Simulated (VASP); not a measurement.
Here is a VASP 6.6.1 calculation.

The input INCAR:

```
ALGO     = Normal         # electronic algorithm
EDIFF    = 1E-6           # SCF threshold, eV
ENCUT    = 600            # plane-wave cutoff, eV
GGA      = PE             # functional
GGA_COMPAT= False        
ISIF     = 2              # what is computed and relaxed
ISMEAR   = 0              # smearing method
LASPH    = True           # aspherical terms in the spheres
LCHARG   = True           # write CHGCAR
LELF     = True           # ELF
LREAL    = False          # projectors in reciprocal space
LVHAR    = True         
LWAVE    = False          # write WAVECAR
NBANDS   = 29             # bands
NELM     = 120            # most SCF steps
PREC     = Accurate       # precision mode
SIGMA    = 0.2            # smearing width, eV
```

The input KPOINTS:

```
k-points
0
Gamma
  4 4 4
```

File POSCAR:

```
Be2ZnSO3
1.0
    2.5869566445      1.4935801172      4.9162273690
   -2.5869566445      1.4935801172      4.9162273690
    0.0000000000     -2.9871602281      4.9162273709
Be Zn S O
2 1 1 3
Direct
    0.1607456478      0.1607456478      0.1607456478
    0.8392543522      0.8392543522      0.8392543522
    0.5000000000      0.5000000000      0.5000000000
    0.0000000000      0.0000000000      0.0000000000
    0.0000000000      0.0000000000      0.5000000000
    0.5000000000      0.0000000000      0.0000000000
    0.0000000000      0.5000000000      0.0000000000
```

Potentials or basis: VASP PAW PBE potentials, release 64 (Be, Zn, S, O).

Run with:

```sh
$ cat potpaw_PBE.64/Be/POTCAR potpaw_PBE.64/Zn/POTCAR potpaw_PBE.64/S/POTCAR potpaw_PBE.64/O/POTCAR > POTCAR
$ mpirun -np 1 vasp_std > vasp.out
```

Q: Estimate the band gap on the k mesh.

A: Zero (bands 20 and 21 overlap by 0.91 eV).

Q: Estimate the largest force.

A: 0.036 eV/Å.

Forces in eV/Å, atoms in the order of the input:
```
Be   0.000  0.000  0.036
Be   0.000  0.000 -0.036
Zn   0.000  0.000  0.000
S    0.000  0.000  0.000
O    0.000  0.000  0.000
O    0.000  0.000  0.000
O    0.000  0.000  0.000
```

Caveat: the k points lie up to 0.37 Å⁻¹ apart, too coarse for converged energies and pressures of a metal.

The PBE single point behind this (7 atoms in its input) took 2.3 min on one MPI rank of Intel Xeon 8481C. The host was shared, so the time is rough.
